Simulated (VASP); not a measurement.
# GaN (F-43m) in VASP: further runs, part 2 of 2

VASP 6.6.1. Earlier steps stand in the parts before.

### Step 3. Single point, r2SCAN

This run uses another cell than the first one, of 11.37 Å³/atom.

Input file POSCAR:

```
GaN
1.0
    0.0000000000      2.2489367656      2.2489367656
    2.2489367656      0.0000000000      2.2489367656
    2.2489367656      2.2489367656      0.0000000000
Ga N
1 1
Direct
    0.0000000000      0.0000000000      0.0000000000
    0.7500000000      0.7500000000      0.7500000000
```

Input file INCAR.step1:

```
PREC = Accurate
ENCUT = 1460
ISMEAR = 0
SIGMA = 0.02
LREAL = False
LASPH = True
NELM = 120
NBANDS = 16
GGA = PE
ALGO = Normal
EDIFF = 1E-5
LWAVE = True
LCHARG = False
GGA_COMPAT = False
```

Input file INCAR.step2:

```
PREC = Accurate
ENCUT = 1460
EDIFF = 1E-6
ISMEAR = 0
SIGMA = 0.02
LREAL = False
LASPH = True
NELM = 120
ALGO = Normal
ISIF = 2
LWAVE = False
LCHARG = False
METAGGA = R2SCAN
LMIXTAU = True
NBANDS = 16
ISTART = 1
GGA_COMPAT = False
```

Input file KPOINTS:

```
Automatic mesh
0
Gamma
  10 10 10
```

Potentials or basis: VASP PAW PBE potentials, release 64 (Ga_d, N_h).

On the command line:

```sh
cat potpaw_PBE.64/Ga_d/POTCAR potpaw_PBE.64/N_h/POTCAR > POTCAR
cp INCAR.step1 INCAR
mpirun -np 1 vasp_std > vasp.out
cp INCAR.step2 INCAR
mpirun -np 1 vasp_std > vasp.out
```

OUTCAR:

```text
PREC = Accurate
   ENCUT = 1460
   EDIFF = 1E-6
   ISMEAR = 0
   LREAL = False
   LASPH = True
   NELM = 120
   ISIF = 2
   METAGGA = R2SCAN
   ISTART = 1

 ion  position               nearest neighbor table
   1  0.000  0.000  0.000-   2 1.95   2 1.95   2 1.95   2 1.95
   2  0.750  0.750  0.750-   1 1.95   1 1.95   1 1.95   1 1.95

  LATTYP: Found a face centered cubic cell.
 ALAT       =     4.4978735312

  Lattice vectors:

 A1 = (   0.0000000000,   2.2489367656,   2.2489367656)
 A2 = (   2.2489367656,   0.0000000000,   2.2489367656)
 A3 = (   2.2489367656,   2.2489367656,   0.0000000000)

Analysis of symmetry for initial positions (statically):
=====================================================================
 Subroutine PRICEL returns:
 Original cell was already a primitive cell.

 Routine SETGRP: Setting up the symmetry group for a
 face centered cubic supercell.

 Subroutine GETGRP returns: Found 24 space group operations
 (whereof 24 operations were pure point group operations)
 out of a pool of 48 trial point group operations.

The static configuration has the point symmetry T_d .

Analysis of symmetry for dynamics (positions and initial velocities):
=====================================================================
 Subroutine PRICEL returns:
 Original cell was already a primitive cell.

 Routine SETGRP: Setting up the symmetry group for a
 face centered cubic supercell.

 Subroutine GETGRP returns: Found 24 space group operations
 (whereof 24 operations were pure point group operations)
 out of a pool of 48 trial point group operations.

The dynamic configuration has the point symmetry T_d .

 Subroutine INISYM returns: Found 24 space group operations
 (whereof 24 operations are pure point group operations),
 and found     1 'primitive' translations

----------------------------------------------------------------------------------------

                                     Primitive cell

  volume of cell :      22.7490

  direct lattice vectors                    reciprocal lattice vectors
     0.000000000  2.248936766  2.248936766    -0.222327283  0.222327283  0.222327283
     2.248936766  0.000000000  2.248936766     0.222327283 -0.222327283  0.222327283
     2.248936766  2.248936766  0.000000000     0.222327283  0.222327283 -0.222327283

  length of vectors
     3.180476875  3.180476875  3.180476875     0.385082149  0.385082149  0.385082149

  position of ions in fractional coordinates (direct lattice)
     0.000000000  0.000000000  0.000000000
     0.750000000  0.750000000  0.750000000

  ion indices of the primitive-cell ions
   primitive index   ion index
                 1           1
                 2           2

----------------------------------------------------------------------------------------

 KPOINTS: Automatic mesh

Automatic generation of k-mesh.
 Grid dimensions read from file:
 generate k-points for:   10   10   10

 Generating k-lattice:

  Cartesian coordinates                     Fractional coordinates (reciprocal lattice)
    -0.022232728  0.022232728  0.022232728     0.100000000  0.000000000  0.000000000
     0.022232728 -0.022232728  0.022232728     0.000000000  0.100000000  0.000000000
     0.022232728  0.022232728 -0.022232728     0.000000000  0.000000000  0.100000000

  Length of vectors
     0.038508215  0.038508215  0.038508215

  Shift w.r.t. Gamma in fractional coordinates (k-lattice)
     0.000000000  0.000000000  0.000000000

 Subroutine IBZKPT returns following result:
 ===========================================

 Found     47 irreducible k-points:

 Following reciprocal coordinates:
            Coordinates               Weight
  0.000000  0.000000  0.000000      1.000000
  0.100000  0.000000  0.000000      8.000000
  0.200000  0.000000  0.000000      8.000000
  0.300000  0.000000  0.000000      8.000000
  0.400000  0.000000  0.000000      8.000000
  0.500000  0.000000  0.000000      4.000000
[... 16 lines left out ...]
  0.300000  0.300000  0.000000      6.000000
  0.400000  0.300000  0.000000     24.000000
 [... further k-points ...]
   k-points           NKPTS =     47   k-points in BZ     NKDIM =     47   number of bands    NBANDS=     16
   number of dos      NEDOS =    301   number of ions     NIONS =      2
   total plane-waves  NPLWV =  64000
   dimension x,y,z NGX =    40 NGY =   40 NGZ =   40
   dimension x,y,z NGXF=    80 NGYF=   80 NGZF=   80
   ions per type =               1   1
   NGX,Y,Z   is equivalent  to a cutoff of  20.91, 20.91, 20.91 a.u.
   NGXF,Y,Z  is equivalent  to a cutoff of  41.82, 41.82, 41.82 a.u.
 SYSTEM =  unknown system
   PREC   = accura    normal or accurate (medium, high low for compatibility)
   ISTART =      1    job   : 0-new  1-cont  2-samecut
   ICHARG =      0    charge: 1-file 2-atom 10-const
   ISPIN  =      1    spin polarized calculation?
   LNONCOLLINEAR =      F non collinear calculations
   LSORBIT =      F    spin-orbit coupling
   LASPH  =      T    aspherical Exc in radial PAW
   ENCUT  = 1460.0 eV 107.31 Ry   10.36 a.u.   9.91  9.91  9.91*2*pi/ulx,y,z
   NELM   =    120;   NELMIN=  2; NELMDL=  0     # of ELM steps
   EDIFF  = 0.1E-05   stopping-criterion for ELM
   LREAL  =      F    real-space projection
   EDIFFG = 0.1E-04   stopping-criterion for IOM
   NSW    =      0    number of steps for IOM
   IBRION =     -1    ionic relax: 0-MD 1-quasi-New 2-CG
   NFREE  =      0    steps in history (QN), initial steepest desc. (CG)
   ISIF   =      2    stress and relaxation
   ISYM   =      2    0-nonsym 1-usesym 2-fastsym
   POTIM  = 0.5000    time-step for ionic-motion
   TEBEG  =    0.0;   TEEND  =   0.0 temperature during run
   PSTRESS=    0.0 pullay stress
   NELECT =      18.0000    total number of electrons
   NUPDOWN=      -1.0000    fix difference up-down
   EMIN   =  10.00;   EMAX   =-10.00  energy-range for DOS
   EFERMI =   0.00;   METHOD = LEGACY
   ISMEAR =     0;   SIGMA  =   0.02  broadening in eV -4-tet -1-fermi 0-gaus
   EFERMI_NEDOS =   21; number of points for ismear=-14 and -15
   IALGO  =     38    algorithm
   IMIX   =      4    mixing-type and parameters
     AMIX     =   0.40;   BMIX     =  1.00
     AMIX_MAG =   1.60;   BMIX_MAG =  1.00
  volume/ion in A,a.u.               =      11.37        76.76
  Fermi-wavevector in a.u.,A,eV,Ry     =   1.514183  2.861391 31.194768  2.292751
  Thomas-Fermi vector in A             =   2.623875
   LORBIT       =      0    0 simple, 1 ext, 2 COOP (PROOUT), +10 PAW based schemes
   METAGGA = R2SCAN    functional components
   LHFCALC =     F    Hartree Fock is set to
   AEXX    =    0.0000 exact exchange contribution
   IVDW    =     0    specifies the selected vdW correction
   LEPSILON=     F    determine dielectric tensor
   LRPA    =     F    only Hartree local field effects (RPA)
 non-spin polarized calculation
 Gauss-broadening in eV      SIGMA  =   0.02
  energy-cutoff  :     1460.00
  volume of cell :       22.75
 maximum number of plane-waves:      2900
   NGX = 19   NGY = 19   NGZ = 19

 number of electron      17.9999999 magnetization

 Free energy of the ion-electron system (eV)
  ---------------------------------------------------
  ext. energy  EPLUGINS =         0.00000000
  ---------------------------------------------------
  free energy    TOTEN  =       -21.90019728 eV

  energy without entropy =      -21.90019728  energy(sigma->0) =      -21.90019728

 E-fermi :   5.5438     XC(G=0): -12.6618

 val. band max:        5.3788320410   @ k =   0.0000   0.0000   0.0000
 cond. band min:       7.5382897139   @ k =   0.0000   0.0000   0.0000
 fundamental gap:      2.1594576729
 Fermi energy:         5.5437621456

 k-point     1 :       0.0000    0.0000    0.0000
  band No.  band energies     occupation
      1     -11.4046      2.00000
      2      -8.4559      2.00000
      3      -8.4559      2.00000
      4      -8.4559      2.00000
      5      -8.0983      2.00000
      6      -8.0983      2.00000
[... 8 lines left out ...]
     15      25.1569      0.00000
     16      25.1569      0.00000
[... 419 lines left out ...]
 k-point    24 :       0.4000    0.3000    0.0000
  band No.  band energies     occupation
      1     -10.3414      2.00000
      2      -8.3005      2.00000
      3      -8.2165      2.00000
      4      -8.2132      2.00000
      5      -8.0356      2.00000
      6      -7.2808      2.00000
[... 8 lines left out ...]
     15      28.7530      0.00000
     16      28.8400      0.00000

 [... further k-points ...]

------------------------ aborting loop because EDIFF is reached ----------------------------------------

  FORCE on cell =-STRESS in cart. coord.  units (eV):
  Direction    XX          YY          ZZ          XY          YZ          ZX
  --------------------------------------------------------------------------------------
  -------------------------------------------------------------------------------------
  Total        0.1595574      0.1595574      0.1595574     -0.0000000     -0.0000000      0.0000000
  in kB       11.2373960     11.2373960     11.2373960     -0.0000000     -0.0000000      0.0000000
  external PRESSURE =      11.2373960 kB  Pullay stress =       0.0000000 kB

 VOLUME and BASIS-vectors are now :
 -----------------------------------------------------------------------------
  energy-cutoff  :     1460.00
  volume of cell :       22.75
      direct lattice vectors                 reciprocal lattice vectors
     0.000000000  2.248936766  2.248936766    -0.222327283  0.222327283  0.222327283
     2.248936766  0.000000000  2.248936766     0.222327283 -0.222327283  0.222327283
     2.248936766  2.248936766  0.000000000     0.222327283  0.222327283 -0.222327283

 POSITION                                       TOTAL-FORCE (eV/Angst)
 -----------------------------------------------------------------------------------
      0.00000      0.00000      0.00000        -0.000000     -0.000000     -0.000000
      3.37341      3.37341      3.37341         0.000000      0.000000      0.000000
 -----------------------------------------------------------------------------------
    total drift:                                0.000000      0.000000      0.000000

  FREE ENERGIE OF THE ION-ELECTRON SYSTEM (eV)
  ---------------------------------------------------
  free  energy   TOTEN  =       -21.9001972762 eV

  energy  without entropy=      -21.9001972762  energy(sigma->0) =      -21.90019728
```

Run time: 5.2 min. Hardware: 1 thread of Intel Xeon Platinum 8375C at 2.90GHz (Ice Lake), shared host; peak memory 0.32 GiB.

What came out:

| Quantity | Value |
| --- | --- |
| Free energy | -21.9002 eV |
| Pressure | 1.1 GPa |
| Band gap on the k mesh | 2.16 eV |

Caveat: the PAW data sets were made with another functional, which shifts forces and pressure a little.
